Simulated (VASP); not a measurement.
# ScAl3 (Pm-3m) in VASP: a series of runs

Runs on ScAl3. Level: PBE. Tasks: single point.

All numbers are computed with VASP 6.6.1; they aren't measurements. Logs are shortened: lines on timing, memory, paths and dates and some standing lists are left out, and cuts for length are marked.

## 1. The cell of the first run

Symmetry: Pm-3m, No. 221, cubic system. Conventional cell: a = 3.929 Å, b = 3.929 Å, c = 3.929 Å, α = 90.00°, β = 90.00°, γ = 90.00°. Within 3.7 Å of Sc (site symmetry m-3m) lie 12 Al at 2.78 Å. Al (site symmetry 4/mmm) has 4 Sc at 2.78 Å and 8 Al at 2.78 Å within 3.7 Å.

## 2. Single point, PBE (strained)

Contents of INCAR:

```
PREC = Accurate
ENCUT = 520
EDIFF = 1E-7
ISMEAR = 0
SIGMA = 0.1
LREAL = F
LASPH = T
NELM = 60
ALGO = Fast
ISIF = 2
LWAVE = F
LCHARG = T
GGA = PE
LELF = T
LVHAR = T
NBANDS = 18
```

Contents of KPOINTS:

```
Automatic mesh
0
Gamma
  10 10 10
```

Contents of POSCAR:

```
ScAl3
1.0
    3.9289544067      0.0000000000      0.0000000000
    0.0000000000      3.9289544067      0.0000000000
    0.0000000000      0.0000000000      3.9289544067
Sc Al
1 3
Direct
    0.0000000000      0.0000000000      0.0000000000
    0.5000000000      0.0000000000      0.5000000000
    0.0000000000      0.5000000000      0.5000000000
    0.5000000000      0.5000000000      0.0000000000
```

Potentials or basis: VASP PAW PBE potentials, release 64 (Sc_sv, Al).

Run with:

```sh
> cat potpaw_PBE.64/Sc_sv/POTCAR potpaw_PBE.64/Al/POTCAR > POTCAR
> mpirun -np 1 vasp_std > vasp.out
```

OUTCAR:

```text
PREC = Accurate
   ENCUT = 520
   EDIFF = 1E-7
   ISMEAR = 0
   LREAL = F
   LASPH = T
   NELM = 60
   ISIF = 2
   GGA = PE

 ion  position               nearest neighbor table
   1  0.000  0.000  0.000-   2 2.78   3 2.78   4 2.78   2 2.78   3 2.78   3 2.78   4 2.78   3 2.78
                             2 2.78   4 2.78   2 2.78   4 2.78
   2  0.500  0.000  0.500-   1 2.78   3 2.78   4 2.78   1 2.78   4 2.78   3 2.78   4 2.78   4 2.78
                             1 2.78   3 2.78   1 2.78   3 2.78
   3  0.000  0.500  0.500-   1 2.78   2 2.78   4 2.78   1 2.78   4 2.78   1 2.78   2 2.78   1 2.78
                             2 2.78   4 2.78   4 2.78   2 2.78
   4  0.500  0.500  0.000-   1 2.78   2 2.78   3 2.78   2 2.78   3 2.78   1 2.78   2 2.78   2 2.78
                             1 2.78   3 2.78   3 2.78   1 2.78

  LATTYP: Found a simple cubic cell.
 ALAT       =     3.9289544067

  Lattice vectors:

 A1 = (   3.9289544067,   0.0000000000,   0.0000000000)
 A2 = (   0.0000000000,   3.9289544067,   0.0000000000)
 A3 = (   0.0000000000,   0.0000000000,   3.9289544067)

Analysis of symmetry for initial positions (statically):
=====================================================================
 Subroutine PRICEL returns:
 Original cell was already a primitive cell.

 Routine SETGRP: Setting up the symmetry group for a
 simple cubic supercell.

 Subroutine GETGRP returns: Found 48 space group operations
 (whereof 48 operations were pure point group operations)
 out of a pool of 48 trial point group operations.

The static configuration has the point symmetry O_h .

Analysis of symmetry for dynamics (positions and initial velocities):
=====================================================================
 Subroutine PRICEL returns:
 Original cell was already a primitive cell.

 Routine SETGRP: Setting up the symmetry group for a
 simple cubic supercell.

 Subroutine GETGRP returns: Found 48 space group operations
 (whereof 48 operations were pure point group operations)
 out of a pool of 48 trial point group operations.

The dynamic configuration has the point symmetry O_h .

 Subroutine INISYM returns: Found 48 space group operations
 (whereof 48 operations are pure point group operations),
 and found     1 'primitive' translations

----------------------------------------------------------------------------------------

                                     Primitive cell

  volume of cell :      60.6500

  direct lattice vectors                    reciprocal lattice vectors
     3.928954407  0.000000000  0.000000000     0.254520643  0.000000000  0.000000000
     0.000000000  3.928954407  0.000000000     0.000000000  0.254520643  0.000000000
     0.000000000  0.000000000  3.928954407     0.000000000  0.000000000  0.254520643

  length of vectors
     3.928954407  3.928954407  3.928954407     0.254520643  0.254520643  0.254520643

  position of ions in fractional coordinates (direct lattice)
     0.000000000  0.000000000  0.000000000
     0.500000000  0.000000000  0.500000000
     0.000000000  0.500000000  0.500000000
     0.500000000  0.500000000  0.000000000

  ion indices of the primitive-cell ions
   primitive index   ion index
                 1           1
                 2           2
                 3           3
                 4           4

----------------------------------------------------------------------------------------

 KPOINTS: Automatic mesh

Automatic generation of k-mesh.
 Grid dimensions read from file:
 generate k-points for:   10   10   10

 Generating k-lattice:

  Cartesian coordinates                     Fractional coordinates (reciprocal lattice)
     0.025452064  0.000000000  0.000000000     0.100000000  0.000000000  0.000000000
     0.000000000  0.025452064  0.000000000     0.000000000  0.100000000  0.000000000
     0.000000000  0.000000000  0.025452064     0.000000000  0.000000000  0.100000000

  Length of vectors
     0.025452064  0.025452064  0.025452064

  Shift w.r.t. Gamma in fractional coordinates (k-lattice)
     0.000000000  0.000000000  0.000000000

 Subroutine IBZKPT returns following result:
 ===========================================

 Found     56 irreducible k-points:

 Following reciprocal coordinates:
            Coordinates               Weight
  0.000000  0.000000  0.000000      1.000000
  0.100000  0.000000  0.000000      6.000000
  0.200000  0.000000  0.000000      6.000000
  0.300000  0.000000  0.000000      6.000000
  0.400000  0.000000  0.000000      6.000000
  0.500000  0.000000  0.000000      3.000000
[... 16 lines left out ...]
  0.200000  0.100000  0.100000     24.000000
  0.300000  0.100000  0.100000     24.000000
 [... further k-points ...]
   k-points           NKPTS =     56   k-points in BZ     NKDIM =     56   number of bands    NBANDS=     18
   number of dos      NEDOS =    301   number of ions     NIONS =      4
   total plane-waves  NPLWV =  27000
   dimension x,y,z NGX =    30 NGY =   30 NGZ =   30
   dimension x,y,z NGXF=    60 NGYF=   60 NGZF=   60
   ions per type =               1   3
   NGX,Y,Z   is equivalent  to a cutoff of  12.69, 12.69, 12.69 a.u.
   NGXF,Y,Z  is equivalent  to a cutoff of  25.39, 25.39, 25.39 a.u.
 SYSTEM =  unknown system
   PREC   = accura    normal or accurate (medium, high low for compatibility)
   ISTART =      0    job   : 0-new  1-cont  2-samecut
   ICHARG =      2    charge: 1-file 2-atom 10-const
   ISPIN  =      1    spin polarized calculation?
   LNONCOLLINEAR =      F non collinear calculations
   LSORBIT =      F    spin-orbit coupling
   LASPH  =      T    aspherical Exc in radial PAW
   ENCUT  =  520.0 eV  38.22 Ry    6.18 a.u.   7.31  7.31  7.31*2*pi/ulx,y,z
   NELM   =     60;   NELMIN=  2; NELMDL= -5     # of ELM steps
   EDIFF  = 0.1E-06   stopping-criterion for ELM
   LREAL  =      F    real-space projection
   EDIFFG = 0.1E-05   stopping-criterion for IOM
   NSW    =      0    number of steps for IOM
   IBRION =     -1    ionic relax: 0-MD 1-quasi-New 2-CG
   NFREE  =      0    steps in history (QN), initial steepest desc. (CG)
   ISIF   =      2    stress and relaxation
   ISYM   =      2    0-nonsym 1-usesym 2-fastsym
   POTIM  = 0.5000    time-step for ionic-motion
   TEBEG  =    0.0;   TEEND  =   0.0 temperature during run
   PSTRESS=    0.0 pullay stress
   NELECT =      20.0000    total number of electrons
   NUPDOWN=      -1.0000    fix difference up-down
   EMIN   =  10.00;   EMAX   =-10.00  energy-range for DOS
   EFERMI =   0.00;   METHOD = LEGACY
   ISMEAR =     0;   SIGMA  =   0.10  broadening in eV -4-tet -1-fermi 0-gaus
   EFERMI_NEDOS =   21; number of points for ismear=-14 and -15
   IALGO  =     68    algorithm
   IMIX   =      4    mixing-type and parameters
     AMIX     =   0.40;   BMIX     =  1.00
     AMIX_MAG =   1.60;   BMIX_MAG =  1.00
  volume/ion in A,a.u.               =      15.16       102.32
  Fermi-wavevector in a.u.,A,eV,Ry     =   1.131031  2.137339 17.404996  1.279231
  Thomas-Fermi vector in A             =   2.267729
   LORBIT       =      0    0 simple, 1 ext, 2 COOP (PROOUT), +10 PAW based schemes
   GGA     = PE    functional components
   LHFCALC =     F    Hartree Fock is set to
   AEXX    =    0.0000 exact exchange contribution
   IVDW    =     0    specifies the selected vdW correction
   LEPSILON=     F    determine dielectric tensor
   LRPA    =     F    only Hartree local field effects (RPA)
 non-spin polarized calculation
 RMM-DIIS sequential band-by-band and
 Gauss-broadening in eV      SIGMA  =   0.10
  energy-cutoff  :      520.00
  volume of cell :       60.65
 maximum number of plane-waves:      1654
 NGX is ok and might be reduce to    30

 number of electron      19.9999998 magnetization

 Free energy of the ion-electron system (eV)
  ---------------------------------------------------
  ext. energy  EPLUGINS =         0.00000000
  ---------------------------------------------------
  free energy    TOTEN  =       -18.94088426 eV

  energy without entropy =      -18.93705817  energy(sigma->0) =      -18.93897122

 E-fermi :   8.4160     XC(G=0): -10.8867

 val. band max:        8.3759813710   @ k =   0.3000   0.0000   0.0000
 cond. band min:       8.4356153615   @ k =   0.5000   0.3000   0.2000
 fundamental gap:      0.0596339905
 Fermi energy:         8.4160344298

 k-point     1 :       0.0000    0.0000    0.0000
  band No.  band energies     occupation
      1     -40.1719      2.00000
      2     -18.9249      2.00000
      3     -18.9249      2.00000
      4     -18.9249      2.00000
      5      -2.2702      2.00000
      6       5.6076      2.00000
[... 10 lines left out ...]
     17      14.2989      0.00000
     18      14.2989      0.00000

 k-point     2 :       0.1000    0.0000    0.0000
  band No.  band energies     occupation
      1     -40.1716      2.00000
      2     -18.9304      2.00000
      3     -18.9245      2.00000
      4     -18.9245      2.00000
      5      -2.1686      2.00000
      6       4.8366      2.00000
[... 10 lines left out ...]
     17      14.3878      0.00000
     18      14.3910      0.00000

 k-point     3 :       0.2000    0.0000    0.0000
  band No.  band energies     occupation
      1     -40.1710      2.00000
      2     -18.9446      2.00000
      3     -18.9234      2.00000
      4     -18.9234      2.00000
      5      -1.8672      2.00000
      6       3.6293      2.00000
[... 10 lines left out ...]
     17      14.2452      0.00000
     18      14.6640      0.00000

 k-point     4 :       0.3000    0.0000    0.0000
  band No.  band energies     occupation
      1     -40.1702      2.00000
      2     -18.9621      2.00000
      3     -18.9221      2.00000
      4     -18.9221      2.00000
      5      -1.3786      2.00000
      6       2.4207      2.00000
[... 375 lines left out ...]
      4     -18.9291      2.00000
      5      -1.9675      2.00000
      6       4.8311      2.00000
[... 10 lines left out ...]
     17      14.5408      0.00000
     18      14.5529      0.00000

 k-point    23 :       0.2000    0.1000    0.1000
  band No.  band energies     occupation
      1     -40.1705      2.00000
      2     -18.9435      2.00000
      3     -18.9286      2.00000
      4     -18.9279      2.00000
      5      -1.6707      2.00000
      6       3.7727      2.00000
[... 10 lines left out ...]
     17      14.0541      0.00000
     18      14.4400      0.00000

 k-point    24 :       0.3000    0.1000    0.1000
  band No.  band energies     occupation
      1     -40.1697      2.00000
      2     -18.9608      2.00000
      3     -18.9271      2.00000
      4     -18.9265      2.00000
      5      -1.1901      2.00000
      6       2.5855      2.00000
[... 10 lines left out ...]
     17      13.7999      0.00000
     18      14.8709      0.00000

 [... further k-points ...]
[... 5 lines left out ...]
  --------------------------------------------------------------------------------------
  -------------------------------------------------------------------------------------
  Total        5.6712916      5.6712916      5.6712916     -0.0000000      0.0000000     -0.0000000
  in kB      149.8171708    149.8171708    149.8171708     -0.0000000      0.0000000     -0.0000000
  external PRESSURE =     149.8171708 kB  Pullay stress =       0.0000000 kB

 VOLUME and BASIS-vectors are now :
 -----------------------------------------------------------------------------
  energy-cutoff  :      520.00
  volume of cell :       60.65
      direct lattice vectors                 reciprocal lattice vectors
     3.928954407  0.000000000  0.000000000     0.254520643  0.000000000  0.000000000
     0.000000000  3.928954407  0.000000000     0.000000000  0.254520643  0.000000000
     0.000000000  0.000000000  3.928954407     0.000000000  0.000000000  0.254520643

 POSITION                                       TOTAL-FORCE (eV/Angst)
 -----------------------------------------------------------------------------------
      0.00000      0.00000      0.00000         0.000000      0.000000      0.000000
      1.96448      0.00000      1.96448         0.000000      0.000000      0.000000
      0.00000      1.96448      1.96448         0.000000      0.000000      0.000000
      1.96448      1.96448      0.00000         0.000000      0.000000      0.000000
 -----------------------------------------------------------------------------------
    total drift:                               -0.000000     -0.000000      0.000000

  FREE ENERGIE OF THE ION-ELECTRON SYSTEM (eV)
  ---------------------------------------------------
  free  energy   TOTEN  =       -18.9408842641 eV

  energy  without entropy=      -18.9370581689  energy(sigma->0) =      -18.93897122
```

Run time: 1.8 min. Hardware: 1 thread of AMD EPYC 7R13 (Zen 3), shared host; peak memory 0.16 GiB.

What came out:

| Property | Result |
| --- | --- |
| Free energy | -18.9409 eV |
| Pressure | 15.0 GPa |
| Band gap on the k mesh | zero (bands 10 and 11 overlap by 4.25 eV) |

Caveat: the cell differs from its parent crystal (strained); the cell stands under pressure.

(Continued in part 2 of 2.)

The gap in the log of VASP goes by the Fermi energy; the results here count the filled bands.